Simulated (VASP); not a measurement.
# KF: single point with r2SCAN

The system is KF.

```
CELL_PARAMETERS angstrom
3.17887 0.00000 0.00000
0.00000 3.17887 0.00000
0.00000 0.00000 3.17887
ATOMIC_POSITIONS crystal
K 0.00000 0.00000 0.00000
F 0.50000 0.50000 0.50000
```

```
Program                : VASP 6.6.1
Task                   : single point
Functional             : r2SCAN
Potentials or basis    : VASP PAW PBE potentials, release 64 (K_sv, F)
Cutoff                 : 660 eV
k mesh                 : 4 × 4 × 4
Occupations            : gaussian, width 0.01 eV
Spin                   : no spin polarisation
Dipole correction      : no
Further INCAR settings : ALGO = Normal; EDIFF = 1e-06; NBANDS = 15
```

```
Pressure               : 0.0 GPa
Band gap on the k mesh : 7.73 eV, indirect (least direct gap 7.77 eV)
```

Levels at points of the mesh, in eV from the valence-band top:
| k point | band 4 | band 5 | band 6 | band 7 | band 8 | band 9 | band 10 | band 11 | band 12 | band 13 |
| --- | --- | --- | --- | --- | --- | --- | --- | --- | --- | --- |
| (0.00, 0.00, 0.00) | -10.03 | -10.03 | -0.03 | -0.03 | -0.03 | 7.73 | 9.10 | 9.10 | 15.23 | 15.23 |
| (0.50, 0.00, 0.00) | -9.89 | -9.89 | -1.29 | -0.18 | -0.18 | 10.18 | 10.73 | 12.64 | 13.72 | 13.72 |
| (0.50, 0.50, 0.00) | -10.96 | -9.79 | -0.62 | -0.62 | 0.00 | 9.49 | 10.07 | 13.07 | 13.07 | 16.29 |
| (0.50, 0.50, 0.50) | -10.71 | -10.71 | -1.15 | -1.15 | -1.15 | 11.64 | 11.64 | 11.64 | 17.05 | 17.05 |

Run time: 67 s on 1 thread of AMD EPYC 7R13 (shared host), peak memory 0.13 GiB.

Caveat: the k points lie up to 0.49 Å⁻¹ apart; the PAW data sets were made with another functional, which shifts forces and pressure a little. A k mesh can miss the band edges.
